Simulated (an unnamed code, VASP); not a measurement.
One calculation of CdTe, two programs

The input POSCAR:

```
CdTe
1.0
    0.0000000000      3.2500000000      3.2500000000
    3.2500000000      0.0000000000      3.2500000000
    3.2500000000      3.2500000000      0.0000000000
Cd Te
1 1
Direct
    0.0000000000      0.0000000000      0.0000000000
    0.2500000000      0.2500000000      0.2500000000
```

Contents of INCAR.step1:

```
PREC     = Accurate       # precision mode
ENCUT    = 550            # plane-wave cutoff, eV
ISMEAR   = 0              # smearing method
SIGMA    = 0.1            # smearing width, eV
LREAL    = False          # projectors in reciprocal space
LASPH    = True           # aspherical terms in the spheres
NELM     = 120            # most SCF steps
NBANDS   = 16             # bands
GGA      = PE             # functional
ALGO     = Normal         # electronic algorithm
EDIFF    = 1E-5           # SCF threshold, eV
LWAVE    = True           # write WAVECAR
LCHARG   = False          # write CHGCAR
GGA_COMPAT= False
```

INCAR.step2

```
PREC     = Accurate       # precision mode
ENCUT    = 550            # plane-wave cutoff, eV
EDIFF    = 1E-6           # SCF threshold, eV
ISMEAR   = 0              # smearing method
SIGMA    = 0.1            # smearing width, eV
LREAL    = False          # projectors in reciprocal space
LASPH    = True           # aspherical terms in the spheres
NELM     = 120            # most SCF steps
ALGO     = Normal         # electronic algorithm
ISIF     = 2              # what is computed and relaxed
LWAVE    = False          # write WAVECAR
LCHARG   = False          # write CHGCAR
METAGGA  = R2SCAN         # meta-GGA
LMIXTAU  = True         
NBANDS   = 16             # bands
ISTART   = 1            
GGA_COMPAT= False
```

Contents of KPOINTS:

```
Automatic mesh
0
Gamma
  6 6 6
```

Input for the unnamed code:

```yaml
crystal:
  lattice:
    - [0.0, 3.25, 3.25]
    - [3.25, 0.0, 3.25]
    - [3.25, 3.25, 0.0]
  atoms:
    - { symbol: Cd, position: [0.0, 0.0, 0.0] }
    - { symbol: Te, position: [0.25, 0.25, 0.25] }
basis:
  ecutwfc: 500
kpoints:
  mp_grid: { grid: [6, 6, 6] }
hamiltonian:
  xc: r2scan
  pseudopotentials: { kind: paw, paw: { folder: soft_1 } }
scf:
  occupations: { method: gaussian, width: 0.1 }
output:
  forces: true
  stress: true
  eigenvalues: true
```

Alike in both runs: task single point; functional r2SCAN; k mesh 6 × 6 × 6; occupations gaussian, width 0.1 eV; no spin polarisation.

|  | VASP | unnamed code |
| --- | --- | --- |
| version | VASP 6.6.1 | unnamed code |
| potentials or method | VASP PAW PBE potentials, release 64 (Cd, Te) | scalar-relativistic, plane waves, PAW |
| plane-wave cutoff (eV) | 550 | 500 |
| valence electrons in the cell | 18 | 36 |

|  | VASP | unnamed code | unnamed code less VASP |
| --- | --- | --- | --- |
| gap on the k mesh at the Fermi level (eV) | 1.24 | 1.25 | +0.002 |
| least direct gap on the mesh (eV) | 1.24 | 1.25 | +0.002 |
| pressure (GPa) | 1.2 | 1.2 | -0.08 |

VASP's potentials were made for PBE, not for r2SCAN. With one functional, cell and mesh, what is left measures potentials, basis and numerics. VASP's potentials hold 18 valence electrons a cell and the unnamed code's 36, so a difference there can come from the potentials and not from the codes.

Neither program's run includes spin-orbit coupling.

Run times:

|  | unnamed code | VASP |
| --- | --- | --- |
| wall time | 2 s | not given |
| run on | 4 threads | 1 core |
| processor | Arm Neoverse V2 | Intel Xeon 8259CL |
| launch command | `dft run input.yaml --threads 4 --pin off --max-ram 12288MiB --backend cpu --events-out ev --progress --plain --runs-dir out` | `mpirun -np 1 vasp_std > vasp.out` |

Each run was timed once on a shared host, so it is rough. A time includes anything else that the run computed. The unnamed code was a development build. These times show the scale of the cost.
